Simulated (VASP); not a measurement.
Input of a VASP 6.6.1 run:

File INCAR:

```
SYSTEM = BaMnAsCl
PREC = Accurate ; ENCUT = 500
EDIFF = 1E-6 ; ISMEAR = -1
SIGMA = 0.1 ; LREAL = .False.
LASPH = .True. ; NELM = 120
ALGO = Normal ; ISIF = 2
LWAVE = .False. ; LCHARG = .True.
GGA = PE ; LELF = .True.
LVHAR = .True. ; NBANDS = 45
GGA_COMPAT = .False.
```

Contents of KPOINTS:

```
regular mesh
0
Gamma
  4 4 2
  0 0 0
```

Contents of POSCAR:

```
BaMnAsCl
1.0
    4.4536670000      0.0000000000      0.0000000000
    0.0000000000      4.4536670000      0.0000000000
    0.0000000000      0.0000000000     10.1280000000
Ba Mn As Cl
2 2 2 2
Direct
    0.2500000000      0.2500000000      0.3334300000
    0.7500000000      0.7500000000      0.6665700000
    0.2500000000      0.7500000000      0.0000000000
    0.7500000000      0.2500000000      0.0000000000
    0.7500000000      0.7500000000      0.1444000000
    0.2500000000      0.2500000000      0.8556000000
    0.2500000000      0.7500000000      0.5000000000
    0.7500000000      0.2500000000      0.5000000000
```

Potentials or basis: VASP PAW PBE potentials, release 64 (Ba_sv, Mn_pv, As, Cl).

Command:

```bash
$ cat potpaw_PBE.64/Ba_sv/POTCAR potpaw_PBE.64/Mn_pv/POTCAR potpaw_PBE.64/As/POTCAR potpaw_PBE.64/Cl/POTCAR > POTCAR
$ mpirun -np 1 vasp_std > vasp.out
```

Problem. Estimate the largest force.

Solution. 3.771 eV/Å.

Problem. Estimate the band gap on the k mesh.

Solution. Zero (bands 35 and 36 overlap by 0.55 eV).

Problem. Estimate the pressure.

Solution. -0.1 GPa.

Stress tensor (GPa, compression positive):
```
-0.63  0.00  0.00
 0.00 -0.63  0.00
 0.00  0.00  0.90
```

Caveat: spin-orbit coupling is left out, which moves the levels of the heavy elements; the run has no spin polarisation; forces of over 1 eV/Å act on the atoms, so gaps and moduli don't describe the material at rest. With open d or f shells a metallic result of PBE can be an artefact of self-interaction; +U or a hybrid may open a gap.

Run time: the PBE single point behind this (8 atoms in its input) needed 2.6 min (wall time) on one MPI rank of Intel Xeon 8481C. The host was shared with other jobs, which can slow a run.
